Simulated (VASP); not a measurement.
Wanted: the native input for a VASP 6.6.1 run.

| Property | Result |
| --- | --- |
| Task | single point |
| Functional | PBE |
| Potentials or basis | VASP PAW PBE potentials, release 64 (V_sv, O) |
| Cutoff | 520 eV |
| k mesh | 9 × 9 × 1 |
| Occupations | gaussian, width 0.1 eV |
| Spin | no spin polarisation |
| Dipole correction | yes |
| Further INCAR settings | ALGO = Normal; EDIFF = 1e-06; NBANDS = 37 |

The structure of V4O lies in POSCAR:

```
V4O
1.0
    2.9971751491      0.0000000000      0.0000000000
    0.0000000000      2.9971751491      0.0000000000
    0.0000000000      0.0000000000     21.3333819395
V O
4 1
Direct
    0.5000000000      0.5000000000      0.1874995728
    0.0000000000      0.0000000000      0.2577457053
    0.5000000000      0.5000000000      0.3267158760
    0.0000000000      0.0000000000      0.3906263884
    0.1250000000      0.1250000000      0.5757822165
```

The input as run:

INCAR

```
SYSTEM = V4O
ALGO = Normal
DIPOL = 0.5 0.5 0.348
EDIFF = 1E-6
ENCUT = 520
GGA = PE
IDIPOL = 3
ISIF = 2
ISMEAR = 0
LASPH = .TRUE.
LCHARG = .FALSE.
LDIPOL = .TRUE.
LREAL = .FALSE.
LWAVE = .FALSE.
NBANDS = 37
NELM = 100
PREC = Accurate
SIGMA = 0.1
```

KPOINTS

```
k-points
0
G
  9 9 1
  0 0 0
```

Potentials or basis: VASP PAW PBE potentials, release 64 (V_sv, O).

Launch:

```bash
$ cat potpaw_PBE.64/V_sv/POTCAR potpaw_PBE.64/O/POTCAR > POTCAR
$ mpirun -np 1 vasp_std > vasp.out
```

It gave:

The largest force is 0.577 eV/Å and the band gap on the k mesh is zero (bands 29 and 30 overlap by 0.28 eV).

Caveat: the run has no spin polarisation.

It took 3.7 min on 1 thread of AMD EPYC 9R45 96-Core Processor (Zen 5) (shared host), peak memory 0.33 GiB.
